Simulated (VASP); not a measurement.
# LaAl2SiW2 (P4/mmm) in VASP: single point with PBE

Aim: the single point of LaAl2SiW2 with PBE.

Program: VASP 6.6.1. These are calculated values, not measurements. Logs are shortened: lines on timing, memory, paths and dates and some standing lists are left out, and cuts for length are marked.

### 1 The cell of the first run

It takes space group P4/mmm (No. 123, tetragonal). The conventional cell has a = 4.394 Å, b = 4.394 Å, c = 5.909 Å, α = 90.00°, β = 90.00°, γ = 90.00°. La (site symmetry 4/mmm) has 2 Si at 2.95 Å and 8 Al at 3.43 Å and 8 W at 3.68 Å within 3.9 Å. Within 3.0 Å of Si (site symmetry 4/mmm) lie 4 W at 2.20 Å and 2 La at 2.95 Å. Al (site symmetry 4mm) has 4 W at 2.66 Å and 2 Al at 2.91 to 3.00 Å and 4 La at 3.43 Å and 4 Si at 3.45 Å within 3.5 Å. Within 2.9 Å of W (site symmetry mmm) lie 2 Si at 2.20 Å and 4 Al at 2.66 Å.

### 2 Single point, PBE

Contents of POSCAR:

```
LaAl2SiW2
1.0
    4.3943640000      0.0000000000      0.0000000000
    0.0000000000      4.3943640000      0.0000000000
    0.0000000000      0.0000000000      5.9085170000
La Si Al W
1 1 2 2
Direct
    0.0000000000      0.0000000000      0.5000000000
    0.0000000000      0.0000000000      0.0000000000
    0.5000000000      0.5000000000      0.2537000000
    0.5000000000      0.5000000000      0.7463000000
    0.0000000000      0.5000000000      0.0000000000
    0.5000000000      0.0000000000      0.0000000000
```

Contents of INCAR.step1:

```
  ALGO = Normal
  EDIFF = 1E-7
  ENCUT = 520
  GGA = PE
  ISIF = 2
  ISMEAR = -1
  LASPH = T
  LCHARG = T
  LMAXMIX = 6
  LREAL = F
  LWAVE = F
  NBANDS = 34
  NELM = 100
  PREC = Accurate
  SIGMA = 0.1
```

Contents of KPOINTS.step1:

```
k-points
0
Gamma
  8 8 6
```

Contents of INCAR.step2:

```
  ALGO = Normal
  EDIFF = 1E-7
  ENCUT = 520
  GGA = PE
  ICHARG = 11
  ISIF = 2
  ISMEAR = -5
  LASPH = T
  LCHARG = F
  LMAXMIX = 6
  LORBIT = 10
  LREAL = F
  LWAVE = F
  NBANDS = 34
  NEDOS = 2001
  NELM = 100
  PREC = Accurate
  SIGMA = 0.1
```

Contents of KPOINTS.step2:

```
k-points
0
Gamma
  12 12 9
```

Potentials or basis: VASP PAW PBE potentials, release 64 (La, Si, Al, W_sv).

Command:

```console
> cat potpaw_PBE.64/La/POTCAR potpaw_PBE.64/Si/POTCAR potpaw_PBE.64/Al/POTCAR potpaw_PBE.64/W_sv/POTCAR > POTCAR
> cp INCAR.step1 INCAR
> cp KPOINTS.step1 KPOINTS
> mpirun -np 1 vasp_std > vasp.out
> cp INCAR.step2 INCAR
> cp KPOINTS.step2 KPOINTS
> mpirun -np 1 vasp_std > vasp.out
```

OUTCAR:

```text
EDIFF = 1E-7
   ENCUT = 520
   GGA = PE
   ICHARG = 11
   ISIF = 2
   ISMEAR = -5
   LASPH = T
   LORBIT = 10
   LREAL = F
   NELM = 100
   PREC = Accurate

 ion  position               nearest neighbor table
   1  0.000  0.000  0.500-   2 2.95   2 2.95   4 3.43   3 3.43   3 3.43   4 3.43   3 3.43   4 3.43
                             3 3.43   4 3.43
   2  0.000  0.000  0.000-   5 2.20   6 2.20   5 2.20   6 2.20   1 2.95   1 2.95
   3  0.500  0.500  0.254-   5 2.66   6 2.66   6 2.66   5 2.66   4 2.91   4 3.00   1 3.43   1 3.43
                             1 3.43   1 3.43
   4  0.500  0.500  0.746-   5 2.66   6 2.66   6 2.66   5 2.66   3 2.91   3 3.00   1 3.43   1 3.43
                             1 3.43   1 3.43
   5  0.000  0.500  0.000-   2 2.20   2 2.20   4 2.66   3 2.66   3 2.66   4 2.66   6 3.11   6 3.11
                             6 3.11   6 3.11
   6  0.500  0.000  0.000-   2 2.20   2 2.20   4 2.66   3 2.66   4 2.66   3 2.66   5 3.11   5 3.11
                             5 3.11   5 3.11

  LATTYP: Found a simple tetragonal cell.
 ALAT       =     4.3943640000
 C/A-ratio  =     1.3445670409

  Lattice vectors:

 A1 = (   4.3943640000,   0.0000000000,   0.0000000000)
 A2 = (   0.0000000000,   4.3943640000,   0.0000000000)
 A3 = (   0.0000000000,   0.0000000000,   5.9085170000)

Analysis of symmetry for initial positions (statically):
=====================================================================
 Subroutine PRICEL returns:
 Original cell was already a primitive cell.

 Routine SETGRP: Setting up the symmetry group for a
 simple tetragonal supercell.

 Subroutine GETGRP returns: Found 16 space group operations
 (whereof 16 operations were pure point group operations)
 out of a pool of 16 trial point group operations.

The static configuration has the point symmetry D_4h.

Analysis of symmetry for dynamics (positions and initial velocities):
=====================================================================
 Subroutine PRICEL returns:
 Original cell was already a primitive cell.

 Routine SETGRP: Setting up the symmetry group for a
 simple tetragonal supercell.

 Subroutine GETGRP returns: Found 16 space group operations
 (whereof 16 operations were pure point group operations)
 out of a pool of 16 trial point group operations.

The dynamic configuration has the point symmetry D_4h.

 Subroutine INISYM returns: Found 16 space group operations
 (whereof 16 operations are pure point group operations),
 and found     1 'primitive' translations

----------------------------------------------------------------------------------------

                                     Primitive cell

  volume of cell :     114.0960

  direct lattice vectors                    reciprocal lattice vectors
     4.394364000  0.000000000  0.000000000     0.227564216  0.000000000  0.000000000
     0.000000000  4.394364000  0.000000000     0.000000000  0.227564216  0.000000000
     0.000000000  0.000000000  5.908517000     0.000000000  0.000000000  0.169247207

  length of vectors
     4.394364000  4.394364000  5.908517000     0.227564216  0.227564216  0.169247207

  position of ions in fractional coordinates (direct lattice)
     0.000000000  0.000000000  0.500000000
     0.000000000  0.000000000  0.000000000
     0.500000000  0.500000000  0.253700000
     0.500000000  0.500000000  0.746300000
     0.000000000  0.500000000  0.000000000
     0.500000000  0.000000000  0.000000000

  ion indices of the primitive-cell ions
   primitive index   ion index
                 1           1
                 2           2
                 3           3
                 4           4
                 5           5
                 6           6

----------------------------------------------------------------------------------------

 KPOINTS: k-points

Automatic generation of k-mesh.
 Grid dimensions read from file:
 generate k-points for:   12   12    9

 Generating k-lattice:

  Cartesian coordinates                     Fractional coordinates (reciprocal lattice)
     0.018963685  0.000000000  0.000000000     0.083333333  0.000000000  0.000000000
     0.000000000  0.018963685  0.000000000     0.000000000  0.083333333  0.000000000
     0.000000000  0.000000000  0.018805245     0.000000000  0.000000000  0.111111111

  Length of vectors
     0.018963685  0.018963685  0.018805245

  Shift w.r.t. Gamma in fractional coordinates (k-lattice)
     0.000000000  0.000000000  0.000000000

 TETIRR: Found   1950 inequivalent tetrahedra from     7776

 Subroutine IBZKPT returns following result:
 ===========================================

 Found    140 irreducible k-points:

 Following reciprocal coordinates:
            Coordinates               Weight
  0.000000  0.000000  0.000000      1.000000
  0.083333  0.000000  0.000000      4.000000
  0.166667  0.000000  0.000000      4.000000
  0.250000  0.000000  0.000000      4.000000
  0.333333  0.000000  0.000000      4.000000
  0.416667  0.000000  0.000000      4.000000
[... 16 lines left out ...]
  0.333333  0.333333  0.000000      4.000000
  0.416667  0.333333  0.000000      8.000000
 [... further k-points ...]
   k-points           NKPTS =    140   k-points in BZ     NKDIM =    140   number of bands    NBANDS=     34
   number of dos      NEDOS =   2001   number of ions     NIONS =      6
   total plane-waves  NPLWV =  62208
   dimension x,y,z NGX =    36 NGY =   36 NGZ =   48
   dimension x,y,z NGXF=    72 NGYF=   72 NGZF=   96
   ions per type =               1   1   2   2
   NGX,Y,Z   is equivalent  to a cutoff of  13.62, 13.62, 13.51 a.u.
   NGXF,Y,Z  is equivalent  to a cutoff of  27.24, 27.24, 27.01 a.u.
 SYSTEM =  unknown system
   PREC   = accura    normal or accurate (medium, high low for compatibility)
   ISTART =      0    job   : 0-new  1-cont  2-samecut
   ICHARG =     11    charge: 1-file 2-atom 10-const
   ISPIN  =      1    spin polarized calculation?
   LNONCOLLINEAR =      F non collinear calculations
   LSORBIT =      F    spin-orbit coupling
   LASPH  =      T    aspherical Exc in radial PAW
   ENCUT  =  520.0 eV  38.22 Ry    6.18 a.u.   8.17  8.17 10.99*2*pi/ulx,y,z
   NELM   =    100;   NELMIN=  2; NELMDL=  0     # of ELM steps
   EDIFF  = 0.1E-06   stopping-criterion for ELM
   LREAL  =      F    real-space projection
   EDIFFG = 0.1E-05   stopping-criterion for IOM
   NSW    =      0    number of steps for IOM
   IBRION =     -1    ionic relax: 0-MD 1-quasi-New 2-CG
   NFREE  =      0    steps in history (QN), initial steepest desc. (CG)
   ISIF   =      2    stress and relaxation
   ISYM   =      2    0-nonsym 1-usesym 2-fastsym
   POTIM  = 0.5000    time-step for ionic-motion
   TEBEG  =    0.0;   TEEND  =   0.0 temperature during run
   PSTRESS=    0.0 pullay stress
   NELECT =      49.0000    total number of electrons
   NUPDOWN=      -1.0000    fix difference up-down
   EMIN   =  10.00;   EMAX   =-10.00  energy-range for DOS
   EFERMI =   0.00;   METHOD = LEGACY
   ISMEAR =    -5;   SIGMA  =   0.10  broadening in eV -4-tet -1-fermi 0-gaus
   EFERMI_NEDOS =   21; number of points for ismear=-14 and -15
   IALGO  =     38    algorithm
   IMIX   =      4    mixing-type and parameters
     AMIX     =   0.40;   BMIX     =  1.00
     AMIX_MAG =   1.60;   BMIX_MAG =  1.00
  volume/ion in A,a.u.               =      19.02       128.33
  Fermi-wavevector in a.u.,A,eV,Ry     =   1.235141  2.334079 20.756698  1.525574
  Thomas-Fermi vector in A             =   2.369803
   LORBIT       =     10    0 simple, 1 ext, 2 COOP (PROOUT), +10 PAW based schemes
   GGA     = PE    functional components
   LHFCALC =     F    Hartree Fock is set to
   AEXX    =    0.0000 exact exchange contribution
   IVDW    =     0    specifies the selected vdW correction
   LEPSILON=     F    determine dielectric tensor
   LRPA    =     F    only Hartree local field effects (RPA)
 non-spin polarized calculation
 Fermi weights with tetrahedron method with Bloechl corrections
  energy-cutoff  :      520.00
  volume of cell :      114.10
 maximum number of plane-waves:      3112
 NGX is ok and might be reduce to    36

 number of electron      49.0000011 magnetization

 Free energy of the ion-electron system (eV)
  ---------------------------------------------------
  ext. energy  EPLUGINS =         0.00000000
  ---------------------------------------------------
  free energy    TOTEN  =       -42.55266500 eV

  energy without entropy =      -42.55266500  energy(sigma->0) =      -42.55266500

 E-fermi :   8.6284     XC(G=0): -11.0541

 val. band max:        8.6435978955   @ k =   0.4167   0.0000   0.0000
 cond. band min:       8.6273390643   @ k =   0.4167   0.0833   0.4444
 fundamental gap:     -0.0162588312
 Fermi energy:         8.6284191964

 k-point     1 :       0.0000    0.0000    0.0000
  band No.  band energies     occupation
      1     -64.6738      2.00000
      2     -64.6489      2.00000
      3     -29.2624      2.00000
      4     -29.2624      2.00000
      5     -28.9810      2.00000
      6     -28.9196      2.00000
[... 26 lines left out ...]
     33      11.3148      0.00000
     34      11.8406      0.00000

 k-point     2 :       0.0833    0.0000    0.0000
  band No.  band energies     occupation
      1     -64.6734      2.00000
      2     -64.6493      2.00000
      3     -29.2607      2.00000
      4     -29.2595      2.00000
      5     -28.9800      2.00000
      6     -28.9206      2.00000
[... 26 lines left out ...]
     33      11.2899      0.00000
     34      11.6471      0.00000
[... 775 lines left out ...]
     33      11.1426      0.00000
     34      11.3299      0.00000

 k-point    24 :       0.4167    0.3333    0.0000
  band No.  band energies     occupation
      1     -64.6625      2.00000
      2     -64.6593      2.00000
      3     -29.3842      2.00000
      4     -29.0742      2.00000
      5     -29.0324      2.00000
      6     -28.9536      2.00000
[... 26 lines left out ...]
     33      11.1358      0.00000
     34      11.3940      0.00000

 [... further k-points ...]

------------------------ aborting loop because EDIFF is reached ----------------------------------------

  FORCE on cell =-STRESS in cart. coord.  units (eV):
  Direction    XX          YY          ZZ          XY          YZ          ZX
  --------------------------------------------------------------------------------------
  -------------------------------------------------------------------------------------
  Total       16.4425171     16.4425171      3.2354428      0.0000000      0.0000000      0.0000000
  in kB      230.8917095    230.8917095     45.4332462      0.0000000      0.0000000      0.0000000
  external PRESSURE =     169.0722217 kB  Pullay stress =       0.0000000 kB

 VOLUME and BASIS-vectors are now :
 -----------------------------------------------------------------------------
  energy-cutoff  :      520.00
  volume of cell :      114.10
      direct lattice vectors                 reciprocal lattice vectors
     4.394364000  0.000000000  0.000000000     0.227564216  0.000000000  0.000000000
     0.000000000  4.394364000  0.000000000     0.000000000  0.227564216  0.000000000
     0.000000000  0.000000000  5.908517000     0.000000000  0.000000000  0.169247207

 POSITION                                       TOTAL-FORCE (eV/Angst)
 -----------------------------------------------------------------------------------
      0.00000      0.00000      2.95426         0.000000      0.000000      0.000000
      0.00000      0.00000      0.00000         0.000000      0.000000      0.000000
      2.19718      2.19718      1.49899         0.000000      0.000000      0.992231
      2.19718      2.19718      4.40953         0.000000     -0.000000     -0.992231
      0.00000      2.19718      0.00000         0.000000      0.000000      0.000000
      2.19718      0.00000      0.00000         0.000000      0.000000      0.000000
 -----------------------------------------------------------------------------------
    total drift:                                0.000000     -0.000000     -0.000000

  FREE ENERGIE OF THE ION-ELECTRON SYSTEM (eV)
  ---------------------------------------------------
  free  energy   TOTEN  =       -42.5526650005 eV

  energy  without entropy=      -42.5526650005  energy(sigma->0) =      -42.55266500

 total charge

# of ion       s       p       d       f       tot
--------------------------------------------------
    1        2.013   5.652   0.721   0.127   8.512
    2        0.856   1.161   0.000   0.000   2.017
    3        0.424   0.400   0.000   0.000   0.823
    4        0.424   0.400   0.000   0.000   0.823
    5        2.368   6.311   3.641   0.000  12.319
    6        2.368   6.311   3.641   0.000  12.319
--------------------------------------------------
tot          8.452  20.233   8.002   0.127  36.815
```

It took 18 min on 1 thread of Intel Xeon 8259CL, shared host; peak memory 0.67 GiB.

What came out:

* Valence electrons inside the program's atomic spheres: La 8.51; Si 2.02; Al 0.82; W 12.32

Caveat: spin-orbit coupling is left out, which moves the levels of the heavy elements.
